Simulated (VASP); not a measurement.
# SnO2 (R3m) in VASP: a series of runs, part 2 of 2

VASP 6.6.1. The steps go on from the part before.

### 3 Single point, LDA (atom 5 (O) moved +0.067 Å along Cartesian [0 0 1])

Input file INCAR:

```
SYSTEM = SnO2
  ALGO = Normal
  EDIFF = 1E-7
  ENCUT = 520
  ISIF = 2
  ISMEAR = 0
  LASPH = .True.
  LCHARG = .False.
  LREAL = .False.
  LWAVE = .False.
  NBANDS = 64
  NELM = 100
  PREC = Accurate
  SIGMA = 0.05
```

Input file KPOINTS:

```
k-points
0
Gamma
  6 6 6
  0 0 0
```

Input file POSCAR:

```
SnO2
1.0
   -3.2078313831     -1.8520423126      4.0813809037
    3.2078313831     -1.8520423126      4.0813809037
    0.0000000000      3.7040846251      4.0813809037
Sn O
4 8
Direct
    0.5000000000      0.5000000000      0.5000000000
    1.0000000000      1.0000000000      0.5000000000
    1.0000000000      0.5000000000      0.0000000000
    0.5000000000      1.0000000000      0.0000000000
    0.2506380483      0.2506380483      0.2506380483
    0.7451905456      0.7451905456      0.2451905456
    0.7451905456      0.2451905456      0.7451905456
    0.2451905456      0.7451905456      0.7451905456
    0.7548094544      0.7548094544      0.7548094544
    0.2548094544      0.2548094544      0.7548094544
    0.2548094544      0.7548094544      0.2548094544
    0.7548094544      0.2548094544      0.2548094544
```

Potentials or basis: VASP PAW LDA potentials, release 64 (Sn_d, O).

On the command line:

```sh
$ cat potpaw_LDA.64/Sn_d/POTCAR potpaw_LDA.64/O/POTCAR > POTCAR
$ mpirun -np 1 vasp_std > vasp.out
```

OUTCAR:

```text
SYSTEM = SnO2
   EDIFF = 1E-7
   ENCUT = 520
   ISIF = 2
   ISMEAR = 0
   LASPH = .True.
   LREAL = .False.
   NELM = 100
   PREC = Accurate

 ion  position               nearest neighbor table
   1  0.500  0.500  0.500-   7 2.09   8 2.09  11 2.09  12 2.09   6 2.09  10 2.09   2 3.21   2 3.21
                             3 3.21   4 3.21   4 3.21   3 3.21
   2  0.000  0.000  0.500-   7 2.09   8 2.09  11 2.09  12 2.09   9 2.09   5 2.12   1 3.21   1 3.21
                             3 3.21   3 3.21   4 3.21   4 3.21
   3  0.000  0.500  0.000-   6 2.09   9 2.09  10 2.09   8 2.09  12 2.09   5 2.12   4 3.21   4 3.21
                             2 3.21   1 3.21   1 3.21   2 3.21
   4  0.500  0.000  0.000-   6 2.09   9 2.09  10 2.09   7 2.09  11 2.09   5 2.12   3 3.21   3 3.21
[... 1846 lines left out ...]
      direct lattice vectors                 reciprocal lattice vectors
    -3.207831383 -1.852042313  4.081380904    -0.155868542 -0.089990745  0.081671704
     3.207831383 -1.852042313  4.081380904     0.155868542 -0.089990745  0.081671704
     0.000000000  3.704084625  4.081380904     0.000000000  0.179981489  0.081671704

 POSITION                                       TOTAL-FORCE (eV/Angst)
 -----------------------------------------------------------------------------------
      0.00000     -0.00000      6.12207        -0.000000     -0.000000      0.000548
      0.00000      1.85204      2.04069        -0.000000     -0.185534      0.170784
      1.60392     -0.92602      2.04069        -0.160677      0.092767      0.170784
     -1.60392     -0.92602      2.04069         0.160677      0.092767      0.170784
      0.00000     -0.00000      3.06885        -0.000000      0.000000     -0.676957
      0.00000     -1.85204      7.08353        -0.000000      0.004122      0.051847
     -1.60392      0.92602      7.08353         0.003570     -0.002061      0.051847
      1.60392      0.92602      7.08353        -0.003570     -0.002061      0.051847
      0.00000     -0.00000      9.24199        -0.000000      0.000000     -0.050629
      0.00000      1.85204      5.16061        -0.000000      0.152493      0.019716
      1.60392     -0.92602      5.16061         0.132063     -0.076247      0.019716
     -1.60392     -0.92602      5.16061        -0.132063     -0.076247      0.019716
 -----------------------------------------------------------------------------------
    total drift:                                0.000000      0.000000      0.000018

  FREE ENERGIE OF THE ION-ELECTRON SYSTEM (eV)
  ---------------------------------------------------
  free  energy   TOTEN  =       -82.2212746490 eV

  energy  without entropy=      -82.2212746490  energy(sigma->0) =      -82.22127465
```

OSZICAR:

```text
N       E                     dE             d eps       ncg     rms          rms(c)
DAV:   1     0.158304397051E+04    0.15830E+04   -0.48425E+04  4800   0.258E+03
DAV:   2     0.253640534413E+03   -0.13294E+04   -0.12580E+04  4288   0.801E+02
DAV:   3    -0.658701949513E+02   -0.31951E+03   -0.31130E+03  4488   0.281E+02
DAV:   4    -0.932307777618E+02   -0.27361E+02   -0.27034E+02  5056   0.912E+01
DAV:   5    -0.940581129149E+02   -0.82734E+00   -0.82441E+00  4744   0.165E+01    0.213E+01
DAV:   6    -0.822845096010E+02    0.11774E+02   -0.40423E+01  6360   0.706E+01    0.824E+00
DAV:   7    -0.824158943110E+02   -0.13138E+00   -0.48526E+00  4616   0.916E+00    0.450E+00
DAV:   8    -0.822624814110E+02    0.15341E+00   -0.73374E-01  5944   0.578E+00    0.117E+00
DAV:   9    -0.822203668916E+02    0.42115E-01   -0.18397E-01  6168   0.434E+00    0.194E-01
DAV:  10    -0.822211611024E+02   -0.79421E-03   -0.15201E-02  4904   0.869E-01    0.112E-01
DAV:  11    -0.822212674900E+02   -0.10639E-03   -0.96373E-04  5704   0.203E-01    0.347E-02
DAV:  12    -0.822212761155E+02   -0.86255E-05   -0.64657E-05  5728   0.549E-02    0.210E-02
DAV:  13    -0.822212755216E+02    0.59392E-06   -0.79648E-06  5520   0.275E-02    0.107E-02
DAV:  14    -0.822212746091E+02    0.91248E-06   -0.61617E-06  5800   0.227E-02    0.128E-03
DAV:  15    -0.822212746490E+02   -0.39876E-07   -0.60813E-07  4080   0.450E-03
   1 F= -.82221275E+02 E0= -.82221275E+02  d E =-.304436E-13
```

stdout:

```text
POSCAR found type information on POSCAR SnO
 POSCAR found :  2 types and      12 ions
 scaLAPACK will be used
 LDA part: xc-table for (Slater(with rela. corr.)+CA(PZ))
 , standard interpolation
 POSCAR, INCAR and KPOINTS ok, starting setup
 FFT: planning ... GRIDC
 FFT: planning ... GRID_SOFT
 FFT: planning ... GRID
 WAVECAR not read
 entering main loop
```

Run time: 6.9 min. Hardware: 1 thread of Intel Xeon Platinum 8259CL at 2.50GHz (Skylake/Cascade Lake), shared host; peak memory 0.34 GiB.

Results:

```yaml
Free_energy: -82.2213 eV
Pressure: 0.3 GPa
Largest_force: 0.677 eV/Å
Band_gap_on_the_k_mesh: 1.49 eV
```

Forces on the atoms (eV/Å):
```
Sn   0.000  0.000  0.001
Sn   0.000 -0.186  0.171
Sn  -0.161  0.093  0.171
Sn   0.161  0.093  0.171
O    0.000  0.000 -0.677
O    0.000  0.004  0.052
O    0.004 -0.002  0.052
O   -0.004 -0.002  0.052
O    0.000  0.000 -0.051
O    0.000  0.152  0.020
O    0.132 -0.076  0.020
O   -0.132 -0.076  0.020
```

Stress tensor (GPa, compression positive):
```
 0.67  0.00  0.00
 0.00  0.67  0.00
 0.00  0.00 -0.57
```

Caveat: the cell differs from its parent crystal (atom 5 (O) moved +0.067 Å along Cartesian [0 0 1]); spin-orbit coupling is left out, which moves the levels of the heavy elements.
